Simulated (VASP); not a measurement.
Set up this calculation in VASP 6.6.1, as the native input.

- Task: single point
- Functional: PBE
- Dispersion: D3(BJ)
- Potentials or basis: VASP PAW PBE potentials, release 64 (Cd, Te)
- Cutoff: 400 eV
- k mesh: 2 × 3 × 1
- Occupations: gaussian, width 0.05 eV
- Spin: no spin polarisation
- Dipole correction: yes
- Further INCAR settings: ALGO = Normal; EDIFF = 1e-06; NBANDS = 66; NELMDL = -8

The structure of CdTe lies in POSCAR:

```
CdTe
1.0
    9.2158675326      0.0000000000      0.0000000000
    0.0000000000      6.5166024268      0.0000000000
    0.0000000000      0.0000000000     23.1344337663
Cd Te
6 6
Direct
    0.2500000000      0.5000000000      0.3458048760
    0.7500000000      0.5000000000      0.3458048760
    0.4985566070      0.0567326368      0.4548736229
   -0.0013005316      0.0558697911      0.4546558685
    0.7418733393      0.4990098379      0.5224489700
    0.2427412463      0.4989125822      0.5225805915
    0.5000000000      0.2500000000      0.3458048760
    0.0000000000      0.2500000000      0.3458048760
    0.7490298318      0.7995889693      0.4362547868
    0.2493662309      0.7993607763      0.4363114763
   -0.0041791518      0.2823879983      0.5571814585
    0.4960914336      0.2809696483      0.5577189486
```

These files were run (other wordings do the same):

INCAR

```
SYSTEM = CdTe
PREC = Accurate ; ENCUT = 400
EDIFF = 1E-6 ; ISMEAR = 0
SIGMA = 0.05 ; LREAL = .FALSE.
LASPH = .TRUE. ; NELM = 120
ALGO = Normal ; ISIF = 2
LWAVE = .FALSE. ; LCHARG = .TRUE.
LDIPOL = .TRUE. ; IDIPOL = 3
DIPOL = 0.5 0.5 0.444 ; GGA = PE
IVDW = 12 ; LELF = .TRUE.
LVHAR = .TRUE. ; LVACPOTAV = .TRUE.
NBANDS = 66 ; GGA_COMPAT = .FALSE.
NELMDL = -8
```

KPOINTS

```
Automatic mesh
0
G
  2 3 1
  0 0 0
```

Potentials or basis: VASP PAW PBE potentials, release 64 (Cd, Te).

Command:

```console
$ cat potpaw_PBE.64/Cd/POTCAR potpaw_PBE.64/Te/POTCAR > POTCAR
$ mpirun -np 1 vasp_std > vasp.out
```

It gave:

```
Largest force              : 0.794 eV/Å
Band gap on the k mesh     : 1.08 eV
Dispersion energy per atom : -0.221 eV
```

Caveat: spin-orbit coupling is left out, which moves the levels of the heavy elements.

It took 13 min on 1 thread of Oxide Virtual Turin-like Processor (shared host), peak memory 0.87 GiB.
